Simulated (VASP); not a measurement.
Write the native input for VASP 6.6.1 that does the following.

```yaml
Task: electric field gradients
Functional: PBEsol
Potentials_or_basis: VASP PAW PBE potentials, release 64 (Ba_sv)
Cutoff: 400 eV
k_mesh: 10 × 10 × 10
Occupations: fermi-dirac, width 0.05 eV
Spin: no spin polarisation
Dipole_correction: no
Further_INCAR_settings: ALGO = Normal; EDIFF = 1e-08; NBANDS = 11
```

The structure of Ba lies in POSCAR:

```
Ba
1.0
   -2.5000000000      2.5000000000      2.5500000000
    2.5000000000     -2.5000000000      2.5500000000
    2.5000000000      2.5000000000     -2.5500000000
Ba
1
Direct
    0.0000000000      0.0000000000      0.0000000000
```

This cell differs from its parent crystal: zz strain of +2 %.

One way to write it, as run:

INCAR

```
SYSTEM = Ba
PREC = Accurate
ENCUT = 400
EDIFF = 1E-8
ISMEAR = -1
SIGMA = 0.05
LREAL = .FALSE.
LASPH = .TRUE.
NELM = 120
ALGO = Normal
ISIF = 2
LWAVE = .FALSE.
LCHARG = .FALSE.
GGA = PS
LEFG = .TRUE.
NBANDS = 11
GGA_COMPAT = .FALSE.
```

KPOINTS

```
Automatic mesh
0
G
  10 10 10
  0 0 0
```

Potentials or basis: VASP PAW PBE potentials, release 64 (Ba_sv).

Launch:

```bash
$ cat potpaw_PBE.64/Ba_sv/POTCAR > POTCAR
$ mpirun -np 1 vasp_std > vasp.out
```

Results of the run:

```yaml
Pressure: -0.7 GPa
Band_gap_on_the_k_mesh: zero (bands 5 and 6 overlap by 0.83 eV)
Largest_electric_field_gradient_by_atom: Ba +0.4 V/Å²
```

Caveat: the cell differs from its parent crystal (zz strain of +2 %); without QUAD_EFG the Cq values of the log hold for a quadrupole moment of 1 mb, not for the nuclei; the PAW data sets were made with another functional, which shifts forces and pressure a little; spin-orbit coupling is left out, which moves the levels of the heavy elements.

It took 65 s on 1 thread of Intel(R) Xeon(R) Processor (Emerald Rapids) (shared host), peak memory 0.18 GiB.
